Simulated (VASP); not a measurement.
# ZnSe (F-43m) in VASP: further runs

ZnSe is run at these levels: LDA+U; tasks: single point, relaxation of volume and atoms at fixed shape.

All numbers are computed with VASP 6.6.1; they aren't measurements. Logs are shortened: lines on timing, memory, paths and dates and some standing lists are left out, and cuts for length are marked.

## 1. The cell of the first run

The structure is cubic, space group F-43m (No. 216). Conventional cell: a = 5.579 Å, b = 5.579 Å, c = 5.579 Å, α = 90.00°, β = 90.00°, γ = 90.00°. Zn (site symmetry -43m) has 4 Se at 2.42 Å within 3.2 Å. Se (site symmetry -43m) has 4 Zn at 2.42 Å within 3.2 Å.

## 2. Single point, LDA+U

INCAR

```
PREC     = Accurate       # precision mode
ENCUT    = 500            # plane-wave cutoff, eV
EDIFF    = 1E-6           # SCF threshold, eV
ISMEAR   = 0              # smearing method
SIGMA    = 0.01           # smearing width, eV
LREAL    = F              # projectors in reciprocal space
LASPH    = T              # aspherical terms in the spheres
NELM     = 200            # most SCF steps
ALGO     = Normal         # electronic algorithm
ISIF     = 2              # what is computed and relaxed
LWAVE    = F              # write WAVECAR
LCHARG   = T              # write CHGCAR
LDAU     = T              # DFT+U
LDAUTYPE = 2            
LDAUL    = 2 -1           # shell
LDAUU    = 4.5 0          # U, eV
LDAUJ    = 0 0          
LDAUPRINT= 1            
GGA      = CA             # functional
LELF     = T              # ELF
LVHAR    = T            
NBANDS   = 16             # bands
GGA_COMPAT= F
```

KPOINTS

```
regular mesh
0
Gamma
  6 6 6
```

POSCAR

```
ZnSe
1.0
    0.0000000000      2.7896898563      2.7896898563
    2.7896898563      0.0000000000      2.7896898563
    2.7896898563      2.7896898563      0.0000000000
Zn Se
1 1
Direct
    0.0000000000      0.0000000000      0.0000000000
    0.2500000000      0.2500000000      0.2500000000
```

Potentials or basis: VASP PAW LDA potentials, release 64 (Zn, Se).

Started as:

```bash
> cat potpaw_LDA.64/Zn/POTCAR potpaw_LDA.64/Se/POTCAR > POTCAR
> mpirun -np 1 vasp_std > vasp.out
```

OUTCAR:

```text
PREC = Accurate
   ENCUT = 500
   EDIFF = 1E-6
   ISMEAR = 0
   LREAL = F
   LASPH = T
   NELM = 200
   ISIF = 2
   GGA = CA

 ion  position               nearest neighbor table
   1  0.000  0.000  0.000-   2 2.42   2 2.42   2 2.42   2 2.42
   2  0.250  0.250  0.250-   1 2.42   1 2.42   1 2.42   1 2.42

  LATTYP: Found a face centered cubic cell.
 ALAT       =     5.5793797126

  Lattice vectors:

 A1 = (   0.0000000000,   2.7896898563,   2.7896898563)
 A2 = (   2.7896898563,   0.0000000000,   2.7896898563)
 A3 = (   2.7896898563,   2.7896898563,   0.0000000000)

Analysis of symmetry for initial positions (statically):
=====================================================================
 Subroutine PRICEL returns:
 Original cell was already a primitive cell.

 Routine SETGRP: Setting up the symmetry group for a
 face centered cubic supercell.

 Subroutine GETGRP returns: Found 24 space group operations
 (whereof 24 operations were pure point group operations)
 out of a pool of 48 trial point group operations.

The static configuration has the point symmetry T_d .

Analysis of symmetry for dynamics (positions and initial velocities):
=====================================================================
 Subroutine PRICEL returns:
 Original cell was already a primitive cell.

 Routine SETGRP: Setting up the symmetry group for a
 face centered cubic supercell.

 Subroutine GETGRP returns: Found 24 space group operations
 (whereof 24 operations were pure point group operations)
 out of a pool of 48 trial point group operations.

The dynamic configuration has the point symmetry T_d .

 Subroutine INISYM returns: Found 24 space group operations
 (whereof 24 operations are pure point group operations),
 and found     1 'primitive' translations

----------------------------------------------------------------------------------------

                                     Primitive cell

  volume of cell :      43.4208

  direct lattice vectors                    reciprocal lattice vectors
     0.000000000  2.789689856  2.789689856    -0.179231393  0.179231393  0.179231393
     2.789689856  0.000000000  2.789689856     0.179231393 -0.179231393  0.179231393
     2.789689856  2.789689856  0.000000000     0.179231393  0.179231393 -0.179231393

  length of vectors
     3.945217230  3.945217230  3.945217230     0.310437880  0.310437880  0.310437880

  position of ions in fractional coordinates (direct lattice)
     0.000000000  0.000000000  0.000000000
     0.250000000  0.250000000  0.250000000

  ion indices of the primitive-cell ions
   primitive index   ion index
                 1           1
                 2           2

----------------------------------------------------------------------------------------

 KPOINTS: regular mesh

Automatic generation of k-mesh.
 Grid dimensions read from file:
 generate k-points for:    6    6    6

 Generating k-lattice:

  Cartesian coordinates                     Fractional coordinates (reciprocal lattice)
    -0.029871899  0.029871899  0.029871899     0.166666667  0.000000000  0.000000000
     0.029871899 -0.029871899  0.029871899     0.000000000  0.166666667  0.000000000
     0.029871899  0.029871899 -0.029871899     0.000000000  0.000000000  0.166666667

  Length of vectors
     0.051739647  0.051739647  0.051739647

  Shift w.r.t. Gamma in fractional coordinates (k-lattice)
     0.000000000  0.000000000  0.000000000

 Subroutine IBZKPT returns following result:
 ===========================================

 Found     16 irreducible k-points:

 Following reciprocal coordinates:
            Coordinates               Weight
  0.000000  0.000000  0.000000      1.000000
  0.166667  0.000000  0.000000      8.000000
  0.333333  0.000000  0.000000      8.000000
  0.500000  0.000000  0.000000      4.000000
  0.166667  0.166667  0.000000      6.000000
  0.333333  0.166667  0.000000     24.000000
[... 8 lines left out ...]
 -0.333333  0.333333  0.166667     24.000000
 -0.333333  0.500000  0.166667     12.000000
   k-points           NKPTS =     16   k-points in BZ     NKDIM =     16   number of bands    NBANDS=     16
   number of dos      NEDOS =    301   number of ions     NIONS =      2
   total plane-waves  NPLWV =  27000
   dimension x,y,z NGX =    30 NGY =   30 NGZ =   30
   dimension x,y,z NGXF=    60 NGYF=   60 NGZF=   60
   ions per type =               1   1
   NGX,Y,Z   is equivalent  to a cutoff of  12.64, 12.64, 12.64 a.u.
   NGXF,Y,Z  is equivalent  to a cutoff of  25.28, 25.28, 25.28 a.u.
 SYSTEM =  unknown system
   PREC   = accura    normal or accurate (medium, high low for compatibility)
   ISTART =      0    job   : 0-new  1-cont  2-samecut
   ICHARG =      2    charge: 1-file 2-atom 10-const
   ISPIN  =      1    spin polarized calculation?
   LNONCOLLINEAR =      F non collinear calculations
   LSORBIT =      F    spin-orbit coupling
   LASPH  =      T    aspherical Exc in radial PAW
   ENCUT  =  500.0 eV  36.75 Ry    6.06 a.u.   7.19  7.19  7.19*2*pi/ulx,y,z
   NELM   =    200;   NELMIN=  2; NELMDL= -5     # of ELM steps
   EDIFF  = 0.1E-05   stopping-criterion for ELM
   LREAL  =      F    real-space projection
   EDIFFG = 0.1E-04   stopping-criterion for IOM
   NSW    =      0    number of steps for IOM
   IBRION =     -1    ionic relax: 0-MD 1-quasi-New 2-CG
   NFREE  =      0    steps in history (QN), initial steepest desc. (CG)
   ISIF   =      2    stress and relaxation
   ISYM   =      2    0-nonsym 1-usesym 2-fastsym
   POTIM  = 0.5000    time-step for ionic-motion
   TEBEG  =    0.0;   TEEND  =   0.0 temperature during run
   PSTRESS=    0.0 pullay stress
   NELECT =      18.0000    total number of electrons
   NUPDOWN=      -1.0000    fix difference up-down
   EMIN   =  10.00;   EMAX   =-10.00  energy-range for DOS
   EFERMI =   0.00;   METHOD = LEGACY
   ISMEAR =     0;   SIGMA  =   0.01  broadening in eV -4-tet -1-fermi 0-gaus
   EFERMI_NEDOS =   21; number of points for ismear=-14 and -15
   IALGO  =     38    algorithm
   IMIX   =      4    mixing-type and parameters
     AMIX     =   0.40;   BMIX     =  1.00
     AMIX_MAG =   1.60;   BMIX_MAG =  1.00
  volume/ion in A,a.u.               =      21.71       146.51
  Fermi-wavevector in a.u.,A,eV,Ry     =   1.220674  2.306740 20.273298  1.490045
  Thomas-Fermi vector in A             =   2.355883
   LORBIT       =      0    0 simple, 1 ext, 2 COOP (PROOUT), +10 PAW based schemes
 LDA+U is selected, type is set to LDAUTYPE =  2
   angular momentum for each species LDAUL =     2   -1
   U (eV)           for each species LDAUU =   4.5  0.0
   J (eV)           for each species LDAUJ =   0.0  0.0
   GGA     = CA    functional components
   LHFCALC =     F    Hartree Fock is set to
   AEXX    =    0.0000 exact exchange contribution
   IVDW    =     0    specifies the selected vdW correction
   LEPSILON=     F    determine dielectric tensor
   LRPA    =     F    only Hartree local field effects (RPA)
 non-spin polarized calculation
 Gauss-broadening in eV      SIGMA  =   0.01
  energy-cutoff  :      500.00
  volume of cell :       43.42
 maximum number of plane-waves:      1113
 NGX is ok and might be reduce to    30

atom =   1  type =  1  l = 2

 onsite density matrix

spin component  1

  0.9935  0.0000  0.0000  0.0000 -0.0000
  0.0000  0.9935  0.0000 -0.0000  0.0000
  0.0000  0.0000  0.9821 -0.0000 -0.0000
  0.0000 -0.0000 -0.0000  0.9935 -0.0000
 -0.0000  0.0000 -0.0000 -0.0000  0.9821

spin component  2

  0.9935  0.0000  0.0000  0.0000 -0.0000
  0.0000  0.9935  0.0000 -0.0000  0.0000
  0.0000  0.0000  0.9821 -0.0000 -0.0000
  0.0000 -0.0000 -0.0000  0.9935 -0.0000
 -0.0000  0.0000 -0.0000 -0.0000  0.9821

 occupancies and eigenvectors

  o =  0.9821  v =  0.0000  0.0000  0.8451  0.0000 -0.5347  0.0000  0.0000  0.0000  0.0000  0.0000      0.0000  0.0000  0.0000  0.0000  0.0000  0.0000  0.0000  0.0000  0.0000  0.0000
  o =  0.9821  v =  0.0000  0.0000  0.0000  0.0000  0.0000  0.0000  0.0000  0.8451  0.0000 -0.5347      0.0000  0.0000  0.0000  0.0000  0.0000  0.0000  0.0000  0.0000  0.0000  0.0000
  o =  0.9821  v =  0.0000 -0.0000  0.5347 -0.0000  0.8451  0.0000  0.0000  0.0000  0.0000  0.0000      0.0000  0.0000  0.0000  0.0000  0.0000  0.0000  0.0000  0.0000  0.0000  0.0000
  o =  0.9821  v =  0.0000  0.0000  0.0000  0.0000  0.0000  0.0000 -0.0000  0.5347 -0.0000  0.8451      0.0000  0.0000  0.0000  0.0000  0.0000  0.0000  0.0000  0.0000  0.0000  0.0000
  o =  0.9935  v =  0.0000 -0.8811 -0.0000 -0.4729 -0.0000  0.0000  0.0000  0.0000  0.0000  0.0000      0.0000  0.0000  0.0000  0.0000  0.0000  0.0000  0.0000  0.0000  0.0000  0.0000
  o =  0.9935  v =  0.0000  0.0000  0.0000  0.0000  0.0000  0.0000 -0.8811 -0.0000 -0.4729 -0.0000      0.0000  0.0000  0.0000  0.0000  0.0000  0.0000  0.0000  0.0000  0.0000  0.0000
  o =  0.9935  v =  0.0000  0.0000  0.0000  0.0000  0.0000  0.0000 -0.4729  0.0000  0.8811  0.0000      0.0000  0.0000  0.0000  0.0000  0.0000  0.0000  0.0000  0.0000  0.0000  0.0000
  o =  0.9935  v =  0.0000 -0.4729  0.0000  0.8811  0.0000  0.0000  0.0000  0.0000  0.0000  0.0000      0.0000  0.0000  0.0000  0.0000  0.0000  0.0000  0.0000  0.0000  0.0000  0.0000
  o =  0.9935  v =  0.0000  0.0000  0.0000  0.0000  0.0000  1.0000  0.0000  0.0000  0.0000  0.0000      0.0000  0.0000  0.0000  0.0000  0.0000  0.0000  0.0000  0.0000  0.0000  0.0000
  o =  0.9935  v =  1.0000  0.0000  0.0000  0.0000  0.0000  0.0000  0.0000  0.0000  0.0000  0.0000      0.0000  0.0000  0.0000  0.0000  0.0000  0.0000  0.0000  0.0000  0.0000  0.0000

 number of electron      17.9999987 magnetization

 Free energy of the ion-electron system (eV)
  ---------------------------------------------------
  ext. energy  EPLUGINS =         0.00000000
  ---------------------------------------------------
  free energy    TOTEN  =        -7.02855168 eV

  energy without entropy =       -7.02855168  energy(sigma->0) =       -7.02855168

 E-fermi :   1.7636     XC(G=0):  -9.8918

 val. band max:        1.7215482905   @ k =   0.0000   0.0000   0.0000
 cond. band min:       3.2353075969   @ k =   0.0000   0.0000   0.0000
 fundamental gap:      1.5137593064
 Fermi energy:         1.7636494467

 k-point     1 :       0.0000    0.0000    0.0000
  band No.  band energies     occupation
      1     -11.6532      2.00000
      2      -6.6958      2.00000
      3      -6.6958      2.00000
      4      -6.6958      2.00000
      5      -6.3490      2.00000
      6      -6.3490      2.00000
[... 8 lines left out ...]
     15      13.1301      0.00000
     16      13.1301      0.00000

 k-point     2 :       0.1667    0.0000    0.0000
  band No.  band energies     occupation
      1     -11.4742      2.00000
      2      -6.6722      2.00000
      3      -6.6722      2.00000
      4      -6.6463      2.00000
      5      -6.3509      2.00000
      6      -6.3509      2.00000
[... 8 lines left out ...]
     15      12.0914      0.00000
     16      12.8297      0.00000

 k-point     3 :       0.3333    0.0000    0.0000
  band No.  band energies     occupation
      1     -11.0805      2.00000
      2      -6.6314      2.00000
      3      -6.6314      2.00000
      4      -6.4221      2.00000
      5      -6.3470      2.00000
      6      -6.3470      2.00000
[... 8 lines left out ...]
     15      12.7789      0.00000
     16      12.7789      0.00000
[... 210 lines left out ...]
 k-point    15 :      -0.3333    0.3333    0.1667
  band No.  band energies     occupation
      1     -10.6702      2.00000
      2      -6.5709      2.00000
      3      -6.5494      2.00000
      4      -6.3955      2.00000
      5      -6.3474      2.00000
      6      -6.0219      2.00000
[... 8 lines left out ...]
     15      14.8752      0.00000
     16      16.0701      0.00000

 k-point    16 :      -0.3333    0.5000    0.1667
  band No.  band energies     occupation
      1     -10.6029      2.00000
      2      -6.5414      2.00000
      3      -6.5294      2.00000
      4      -6.4305      2.00000
      5      -6.3326      2.00000
      6      -5.9895      2.00000
[... 8 lines left out ...]
     15      15.7781      0.00000
     16      15.9641      0.00000

------------------------ aborting loop because EDIFF is reached ----------------------------------------

  FORCE on cell =-STRESS in cart. coord.  units (eV):
  Direction    XX          YY          ZZ          XY          YZ          ZX
  --------------------------------------------------------------------------------------
  -------------------------------------------------------------------------------------
  Total       -0.3713971     -0.3713971     -0.3713971      0.0000000      0.0000000      0.0000000
  in kB      -13.7041264    -13.7041264    -13.7041264      0.0000000      0.0000000      0.0000000
  external PRESSURE =     -13.7041264 kB  Pullay stress =       0.0000000 kB

 VOLUME and BASIS-vectors are now :
 -----------------------------------------------------------------------------
  energy-cutoff  :      500.00
  volume of cell :       43.42
      direct lattice vectors                 reciprocal lattice vectors
     0.000000000  2.789689856  2.789689856    -0.179231393  0.179231393  0.179231393
     2.789689856  0.000000000  2.789689856     0.179231393 -0.179231393  0.179231393
     2.789689856  2.789689856  0.000000000     0.179231393  0.179231393 -0.179231393

 POSITION                                       TOTAL-FORCE (eV/Angst)
 -----------------------------------------------------------------------------------
      0.00000      0.00000      0.00000        -0.000000     -0.000000     -0.000000
      1.39484      1.39484      1.39484         0.000000      0.000000      0.000000
 -----------------------------------------------------------------------------------
    total drift:                               -0.000000     -0.000000      0.000000

  FREE ENERGIE OF THE ION-ELECTRON SYSTEM (eV)
  ---------------------------------------------------
  free  energy   TOTEN  =        -7.0285516832 eV

  energy  without entropy=       -7.0285516832  energy(sigma->0) =       -7.02855168
```

Run time: 8.4 s. Hardware: 1 thread of AMD EPYC 7R43 (Zen 3), shared host; peak memory 0.12 GiB.

What came out:

```
Free energy            : -7.0286 eV
Pressure               : -1.4 GPa
Band gap on the k mesh : 1.51 eV
```

Eigenvalues of the final occupation matrices:
```csv
site,spin,trace,eigenvalues
site 1 d,1,4.94,0.98 0.98 0.99 0.99 0.99
site 1 d,2,4.94,0.98 0.98 0.99 0.99 0.99
```

## 3. Relaxation of volume and atoms at fixed shape, LDA+U

This run uses another cell than the first one, of 22.76 Å³/atom.

INCAR

```
SYSTEM = ZnSe
PREC = Accurate
ENCUT = 500
EDIFF = 1E-7
ISMEAR = 0
SIGMA = 0.01
LREAL = .False.
LASPH = .True.
NELM = 200
ALGO = Normal
ISIF = 8
LWAVE = .False.
LCHARG = .False.
LDAU = .True.
LDAUTYPE = 2
LDAUL = 2 -1
LDAUU = 4.5 0
LDAUJ = 0 0
LDAUPRINT = 1
GGA = CA
IBRION = 2
NSW = 60
EDIFFG = -0.01
GGA_COMPAT = .False.
NELMIN = 4
```

KPOINTS

```
Automatic mesh
0
Gamma
  6 6 6
  0 0 0
```

POSCAR

```
ZnSe
1.0
    0.0000000000      2.8338000000      2.8338000000
    2.8338000000      0.0000000000      2.8338000000
    2.8338000000      2.8338000000      0.0000000000
Zn Se
1 1
Direct
    0.0000000000      0.0000000000      0.0000000000
    0.2500000000      0.2500000000      0.2500000000
```

Potentials or basis: VASP PAW LDA potentials, release 64 (Zn, Se).

Started as:

```bash
> cat potpaw_LDA.64/Zn/POTCAR potpaw_LDA.64/Se/POTCAR > POTCAR
> mpirun -np 1 vasp_std > vasp.out
```

Wall time 16 s (1 thread of AMD EPYC 7R43 (Zen 3), shared host); peak memory 0.12 GiB.

The run converged. Its results:

```
Free energy                           : -7.0324 eV
Relaxed volume                        : 21.28 Å³/atom
Relaxed cell                          : a = 3.919 Å, b = 3.919 Å, c = 3.919 Å, α = 60.00°, β = 60.00°, γ = 60.00°
Space group after relaxing (to 0.1 Å) : F-43m (No. 216)
Energy gained by relaxing             : 20.2 meV/atom
Ionic steps                           : 3
Pressure after relaxing               : 0.0 GPa
Band gap on the k mesh                : 1.61 eV
```

Step by step:
```tsv
step	energy change (eV)	largest force (eV/Å)	pressure (GPa)	volume (Å³)
1	0.0000	0.0000	-4.13	45.51
2	-0.0369	0.0000	1.43	41.76
3	-0.0404	0.0000	-0.02	42.56
```

Final structure:
```
Zn Se
1.0
     0.00000    2.77110    2.77110
     2.77110    0.00000    2.77110
     2.77110    2.77110    0.00000
Zn Se
1 1
Direct
  0.00000 0.00000 0.00000
  0.25000 0.25000 0.25000
```

Levels at points of the mesh, in eV from the valence-band top:
```tsv
k point	band 5	band 6	band 7	band 8	band 9	band 10	band 11	band 12	band 13
(0.00, 0.00, 0.00)	-8.12	-8.12	0.00	0.00	0.00	1.61	5.94	5.94	5.94
(0.50, 0.00, 0.00)	-8.11	-7.91	-5.49	-0.89	-0.89	2.72	6.40	6.40	8.64
(0.50, 0.50, 0.00)	-8.08	-7.84	-5.09	-2.28	-2.28	2.75	3.44	11.25	11.75
```

Eigenvalues of the final occupation matrices:
| site | spin | trace | eigenvalues |
| --- | --- | --- | --- |
| site 1 d | 1 | 4.95 | 0.98 0.98 0.99 0.99 0.99 |
| site 1 d | 2 | 4.95 | 0.98 0.98 0.99 0.99 0.99 |

LDA usually gives volumes a few per cent too small. Zero-point motion and thermal expansion aren't in these numbers.
